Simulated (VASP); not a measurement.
# AlAs in VASP: notebook

Runs on AlAs. Level: PBE+D3(BJ). Tasks: single point.

All numbers are computed with VASP 6.6.1; they aren't measurements. Logs are shortened: lines on timing, memory, paths and dates and some standing lists are left out, and cuts for length are marked.

## 1. The cell of the first run

The cell holds a slab with vacuum, 4 atoms: a = 4.038 Å, b = 4.038 Å, c = 18.417 Å, α = 90.00°, β = 90.00°, γ = 120.00°.

## 2. Single point, PBE+D3(BJ) (layers slid over each other)

File INCAR:

```
SYSTEM = AlAs
ALGO = Normal
DIPOL = 0.5 0.5 0.391
EDIFF = 1E-6
ENCUT = 400
GGA = PE
GGA_COMPAT = .False.
IDIPOL = 3
ISIF = 2
ISMEAR = 0
IVDW = 12
LASPH = .True.
LCHARG = .True.
LDIPOL = .True.
LELF = .True.
LREAL = .False.
LVACPOTAV = .True.
LVHAR = .True.
LWAVE = .False.
NBANDS = 16
NELM = 120
NELMDL = -8
PREC = Accurate
SIGMA = 0.05
```

File KPOINTS:

```
k-points
0
Gamma
  9 9 1
  0 0 0
```

File POSCAR:

```
AlAs
1.0
    4.0381638196      0.0000000000      0.0000000000
   -2.0190819098      3.4971524524      0.0000000000
    0.0000000000      0.0000000000     18.4172774201
Al As
2 2
Direct
    0.3333333333      0.6666666667      0.2692384220
    1.0000000000      0.0000000000      0.5368479387
    0.6666666667      0.3333333333      0.2443357885
    0.6666666667      0.3333333333      0.5119453052
```

Potentials or basis: VASP PAW PBE potentials, release 64 (Al, As).

On the command line:

```console
$ cat potpaw_PBE.64/Al/POTCAR potpaw_PBE.64/As/POTCAR > POTCAR
$ mpirun -np 1 vasp_std > vasp.out
```

OUTCAR:

```text
SYSTEM = AlAs
   EDIFF = 1E-6
   ENCUT = 400
   GGA = PE
   ISIF = 2
   ISMEAR = 0
   IVDW = 12
   LASPH = .True.
   LREAL = .False.
   NELM = 120
   NELMDL = -8
   PREC = Accurate
 IVDW          = 12

 ion  position               nearest neighbor table
   1  0.333  0.667  0.269-   3 2.38   3 2.38   3 2.38
   2  0.000  0.000  0.537-   4 2.38   4 2.38   4 2.38
   3  0.667  0.333  0.244-   1 2.38   1 2.38   1 2.38
   4  0.667  0.333  0.512-   2 2.38   2 2.38   2 2.38

  LATTYP: Found a hexagonal cell.
 ALAT       =     4.0381638196
 C/A-ratio  =     4.5608049210

  Lattice vectors:

 A1 = (   4.0381638196,   0.0000000000,   0.0000000000)
 A2 = (  -2.0190819098,   3.4971524524,   0.0000000000)
 A3 = (   0.0000000000,   0.0000000000,  18.4172774201)

Analysis of symmetry for initial positions (statically):
=====================================================================
 Subroutine PRICEL returns:
 Original cell was already a primitive cell.

 Routine SETGRP: Setting up the symmetry group for a
 hexagonal supercell.

 Subroutine GETGRP returns: Found  6 space group operations
 (whereof  6 operations were pure point group operations)
 out of a pool of 24 trial point group operations.

The static configuration has the point symmetry C_3v.

Analysis of symmetry for dynamics (positions and initial velocities):
=====================================================================
 Subroutine PRICEL returns:
 Original cell was already a primitive cell.

 Routine SETGRP: Setting up the symmetry group for a
 hexagonal supercell.

 Subroutine GETGRP returns: Found  6 space group operations
 (whereof  6 operations were pure point group operations)
 out of a pool of 24 trial point group operations.

The dynamic configuration has the point symmetry C_3v.

 Subroutine INISYM returns: Found  6 space group operations
 (whereof  6 operations are pure point group operations),
 and found     1 'primitive' translations

----------------------------------------------------------------------------------------

                                     Primitive cell

  volume of cell :     260.0902

  direct lattice vectors                    reciprocal lattice vectors
     4.038163820  0.000000000  0.000000000     0.247637304  0.142973464  0.000000000
    -2.019081910  3.497152452  0.000000000     0.000000000  0.285946928  0.000000000
     0.000000000  0.000000000 18.417277420     0.000000000  0.000000000  0.054296842

  length of vectors
     4.038163820  4.038163820 18.417277420     0.285946928  0.285946928  0.054296842

  position of ions in fractional coordinates (direct lattice)
     0.333333333  0.666666667  0.269238422
     0.000000000  0.000000000  0.536847939
     0.666666667  0.333333333  0.244335789
     0.666666667  0.333333333  0.511945305

  ion indices of the primitive-cell ions
   primitive index   ion index
                 1           1
                 2           2
                 3           3
                 4           4

----------------------------------------------------------------------------------------

 KPOINTS: k-points

Automatic generation of k-mesh.
 Grid dimensions read from file:
 generate k-points for:    9    9    1

 Generating k-lattice:

  Cartesian coordinates                     Fractional coordinates (reciprocal lattice)
     0.027515256  0.015885940  0.000000000     0.111111111  0.000000000  0.000000000
     0.000000000  0.031771881  0.000000000     0.000000000  0.111111111  0.000000000
     0.000000000  0.000000000  0.054296842     0.000000000  0.000000000  1.000000000

  Length of vectors
     0.031771881  0.031771881  0.054296842

  Shift w.r.t. Gamma in fractional coordinates (k-lattice)
     0.000000000  0.000000000  0.000000000

 Subroutine IBZKPT returns following result:
 ===========================================

 Found     12 irreducible k-points:

 Following reciprocal coordinates:
            Coordinates               Weight
  0.000000  0.000000  0.000000      1.000000
  0.111111  0.000000  0.000000      6.000000
  0.222222  0.000000  0.000000      6.000000
  0.333333  0.000000  0.000000      6.000000
  0.444444  0.000000  0.000000      6.000000
  0.111111  0.111111  0.000000      6.000000
  0.222222  0.111111  0.000000     12.000000
  0.333333  0.111111  0.000000     12.000000
  0.444444  0.111111  0.000000      6.000000
  0.222222  0.222222  0.000000      6.000000
  0.333333  0.222222  0.000000     12.000000
  0.333333  0.333333  0.000000      2.000000
   k-points           NKPTS =     12   k-points in BZ     NKDIM =     12   number of bands    NBANDS=     16
   number of dos      NEDOS =    301   number of ions     NIONS =      4
   total plane-waves  NPLWV =  94080
   dimension x,y,z NGX =    28 NGY =   28 NGZ =  120
   dimension x,y,z NGXF=    56 NGYF=   56 NGZF=  240
   ions per type =               2   2
   NGX,Y,Z   is equivalent  to a cutoff of  11.53, 11.53, 10.83 a.u.
   NGXF,Y,Z  is equivalent  to a cutoff of  23.05, 23.05, 21.66 a.u.
 SYSTEM =  AlAs
   PREC   = accura    normal or accurate (medium, high low for compatibility)
   ISTART =      0    job   : 0-new  1-cont  2-samecut
   ICHARG =      2    charge: 1-file 2-atom 10-const
   ISPIN  =      1    spin polarized calculation?
   LNONCOLLINEAR =      F non collinear calculations
   LSORBIT =      F    spin-orbit coupling
   LASPH  =      T    aspherical Exc in radial PAW
   ENCUT  =  400.0 eV  29.40 Ry    5.42 a.u.   6.59  6.59 30.03*2*pi/ulx,y,z
   NELM   =    120;   NELMIN=  2; NELMDL= -8     # of ELM steps
   EDIFF  = 0.1E-05   stopping-criterion for ELM
   LREAL  =      F    real-space projection
   EDIFFG = 0.1E-04   stopping-criterion for IOM
   NSW    =      0    number of steps for IOM
   IBRION =     -1    ionic relax: 0-MD 1-quasi-New 2-CG
   NFREE  =      0    steps in history (QN), initial steepest desc. (CG)
   ISIF   =      2    stress and relaxation
   ISYM   =      2    0-nonsym 1-usesym 2-fastsym
   POTIM  = 0.5000    time-step for ionic-motion
   TEBEG  =    0.0;   TEEND  =   0.0 temperature during run
   PSTRESS=    0.0 pullay stress
   NELECT =      16.0000    total number of electrons
   NUPDOWN=      -1.0000    fix difference up-down
   EMIN   =  10.00;   EMAX   =-10.00  energy-range for DOS
   EFERMI =   0.00;   METHOD = LEGACY
   ISMEAR =     0;   SIGMA  =   0.05  broadening in eV -4-tet -1-fermi 0-gaus
   EFERMI_NEDOS =   21; number of points for ismear=-14 and -15
   IALGO  =     38    algorithm
   IMIX   =      4    mixing-type and parameters
     AMIX     =   0.40;   BMIX     =  1.00
     AMIX_MAG =   1.60;   BMIX_MAG =  1.00
  volume/ion in A,a.u.               =      65.02       438.79
  Fermi-wavevector in a.u.,A,eV,Ry     =   0.646259  1.221253  5.682489  0.417651
  Thomas-Fermi vector in A             =   1.714184
   LORBIT       =      0    0 simple, 1 ext, 2 COOP (PROOUT), +10 PAW based schemes
   GGA     = PE    functional components
   LHFCALC =     F    Hartree Fock is set to
   AEXX    =    0.0000 exact exchange contribution
   IVDW    =    12    specifies the selected vdW correction
   LEPSILON=     F    determine dielectric tensor
   LRPA    =     F    only Hartree local field effects (RPA)
 non-spin polarized calculation
 Gauss-broadening in eV      SIGMA  =   0.05
  energy-cutoff  :      400.00
  volume of cell :      260.09
 maximum number of plane-waves:      4789
 NGX is ok and might be reduce to    28
   NGX = 13   NGY = 13   NGZ = 61

 number of electron      16.0000000 magnetization

 dipolmoment           0.000000      0.000000     -0.123222 electrons x Angstroem

 Free energy of the ion-electron system (eV)
  ---------------------------------------------------
  ext. energy  EPLUGINS =         0.00000000
  ---------------------------------------------------
  free energy    TOTEN  =       -16.75651253 eV

  energy without entropy =      -16.75651253  energy(sigma->0) =      -16.75651253

 E-fermi :  -1.4177     XC(G=0):  -4.1861

 val. band max:       -1.6464353868   @ k =   0.3333   0.3333   0.0000
 cond. band min:      -0.6682342677   @ k =   0.0000   0.0000   0.0000
 fundamental gap:      0.9782011192
 Fermi energy:        -1.4176980088

 k-point     1 :       0.0000    0.0000    0.0000
  band No.  band energies     occupation
      1     -13.3311      2.00000
      2     -12.5587      2.00000
      3      -4.5943      2.00000
      4      -3.6879      2.00000
      5      -2.9843      2.00000
      6      -2.9843      2.00000
[... 8 lines left out ...]
     15       3.0624      0.00000
     16       3.0925      0.00000

 k-point     2 :       0.1111    0.0000    0.0000
  band No.  band energies     occupation
      1     -13.2319      2.00000
      2     -12.4595      2.00000
      3      -4.5577      2.00000
      4      -3.9008      2.00000
      5      -3.5943      2.00000
      6      -3.1566      2.00000
[... 8 lines left out ...]
     15       3.0348      0.00000
     16       3.1670      0.00000

 k-point     3 :       0.2222    0.0000    0.0000
  band No.  band energies     occupation
      1     -12.9536      2.00000
      2     -12.1813      2.00000
      3      -5.4826      2.00000
      4      -4.7230      2.00000
      5      -3.9694      2.00000
      6      -3.5241      2.00000
[... 8 lines left out ...]
     15       3.7171      0.00000
     16       3.8544      0.00000

 k-point     4 :       0.3333    0.0000    0.0000
  band No.  band energies     occupation
      1     -12.5703      2.00000
      2     -11.7981      2.00000
      3      -6.7055      2.00000
      4      -5.9345      2.00000
      5      -3.8643      2.00000
      6      -3.4787      2.00000
[... 8 lines left out ...]
     15       4.4877      0.00000
     16       5.0696      0.00000

 k-point     5 :       0.4444    0.0000    0.0000
  band No.  band energies     occupation
      1     -12.2572      2.00000
      2     -11.4853      2.00000
      3      -7.4648      2.00000
      4      -6.6924      2.00000
      5      -4.0569      2.00000
      6      -3.2851      2.00000
[... 8 lines left out ...]
     15       4.8209      0.00000
     16       5.4037      0.00000

 k-point     6 :       0.1111    0.1111    0.0000
  band No.  band energies     occupation
      1     -13.0427      2.00000
      2     -12.2704      2.00000
      3      -5.0853      2.00000
      4      -4.3593      2.00000
      5      -4.0071      2.00000
      6      -3.5447      2.00000
[... 8 lines left out ...]
     15       3.0998      0.00000
     16       3.8621      0.00000

 k-point     7 :       0.2222    0.1111    0.0000
  band No.  band energies     occupation
      1     -12.7073      2.00000
      2     -11.9352      2.00000
      3      -6.2116      2.00000
      4      -5.4427      2.00000
      5      -4.0772      2.00000
      6      -3.6606      2.00000
[... 8 lines left out ...]
     15       3.6469      0.00000
     16       4.1864      0.00000

 k-point     8 :       0.3333    0.1111    0.0000
  band No.  band energies     occupation
      1     -12.3429      2.00000
      2     -11.5709      2.00000
      3      -7.1463      2.00000
      4      -6.3748      2.00000
      5      -4.4481      2.00000
      6      -3.6765      2.00000
[... 8 lines left out ...]
     15       4.5785      0.00000
     16       4.6838      0.00000

 k-point     9 :       0.4444    0.1111    0.0000
  band No.  band energies     occupation
      1     -12.1706      2.00000
      2     -11.3987      2.00000
      3      -7.5201      2.00000
      4      -6.7480      2.00000
      5      -4.5772      2.00000
      6      -3.8052      2.00000
[... 8 lines left out ...]
     15       4.6206      0.00000
     16       4.9865      0.00000

 k-point    10 :       0.2222    0.2222    0.0000
  band No.  band energies     occupation
      1     -12.3785      2.00000
      2     -11.6065      2.00000
      3      -6.8993      2.00000
      4      -6.1290      2.00000
      5      -4.8383      2.00000
      6      -4.0657      2.00000
[... 8 lines left out ...]
     15       3.6382      0.00000
     16       3.9749      0.00000

 k-point    11 :       0.3333    0.2222    0.0000
  band No.  band energies     occupation
      1     -12.1222      2.00000
      2     -11.3503      2.00000
      3      -7.3510      2.00000
      4      -6.5804      2.00000
      5      -5.2875      2.00000
      6      -4.5147      2.00000
[... 8 lines left out ...]
     15       4.2052      0.00000
     16       4.8275      0.00000

 k-point    12 :       0.3333    0.3333    0.0000
  band No.  band energies     occupation
      1     -12.0287      2.00000
      2     -11.2568      2.00000
      3      -7.3772      2.00000
      4      -6.6081      2.00000
      5      -5.6668      2.00000
      6      -4.8943      2.00000
[... 8 lines left out ...]
     15       4.6026      0.00000
     16       4.8657      0.00000

------------------------ aborting loop because EDIFF is reached ----------------------------------------

 Edisp (eV)   -0.63984

 E8    (eV) :    -0.2850

  FORCE on cell =-STRESS in cart. coord.  units (eV):
  Direction    XX          YY          ZZ          XY          YZ          ZX
  --------------------------------------------------------------------------------------
  -------------------------------------------------------------------------------------
  Total       0.01869     0.01869    -0.33152     0.00000     0.00000    -0.00000
  in kB       0.11511     0.11511    -2.04221     0.00000     0.00000    -0.00000
  external pressure =       -0.60 kB  Pullay stress =        0.00 kB

 VOLUME and BASIS-vectors are now :
 -----------------------------------------------------------------------------
  energy-cutoff  :      400.00
  volume of cell :      260.09
      direct lattice vectors                 reciprocal lattice vectors
     4.038163820  0.000000000  0.000000000     0.247637304  0.142973464  0.000000000
    -2.019081910  3.497152452  0.000000000     0.000000000  0.285946928  0.000000000
     0.000000000  0.000000000 18.417277420     0.000000000  0.000000000  0.054296842

 POSITION                                       TOTAL-FORCE (eV/Angst)
 -----------------------------------------------------------------------------------
     -0.00000      2.33143      4.95864        -0.000000      0.000000      0.050949
      0.00000      0.00000      9.88728        -0.000000      0.000000     -0.005673
      2.01908      1.16572      4.50000         0.000000     -0.000000      0.016364
      2.01908      1.16572      9.42864        -0.000000     -0.000000     -0.061641
 -----------------------------------------------------------------------------------
    total drift:                               -0.000000     -0.000000      0.000074

  FREE ENERGIE OF THE ION-ELECTRON SYSTEM (eV)
  ---------------------------------------------------
  free  energy   TOTEN  =       -17.3963568831 eV

  energy  without entropy=      -17.3963568831  energy(sigma->0) =      -17.39635688

 vacuum level on the upper side and lower side of the slab         2.347         3.927
```

Run time: 2.6 min. Hardware: 1 thread of Intel Xeon (Emerald Rapids), shared host; peak memory 0.3 GiB.

What came out:

* Free energy: -17.3964 eV
* Largest force: 0.062 eV/Å
* Band gap on the k mesh: 0.98 eV (least direct gap 1.33 eV)
* Dispersion energy per atom: -0.160 eV

Forces in eV/Å, atoms in the order of the input:
```
Al   0.000  0.000  0.051
Al   0.000  0.000 -0.006
As   0.000  0.000  0.016
As   0.000  0.000 -0.062
```

Levels at points of the mesh, in eV from the valence-band top:
| k point | band 6 | band 7 | band 8 | band 9 | band 10 | band 11 |
| --- | --- | --- | --- | --- | --- | --- |
| (0.00, 0.00, 0.00) | -1.34 | -0.57 | -0.57 | 0.98 | 1.82 | 2.93 |

Caveat: the cell differs from its parent crystal (layers slid over each other).

(Continued in part 2 of 2.)
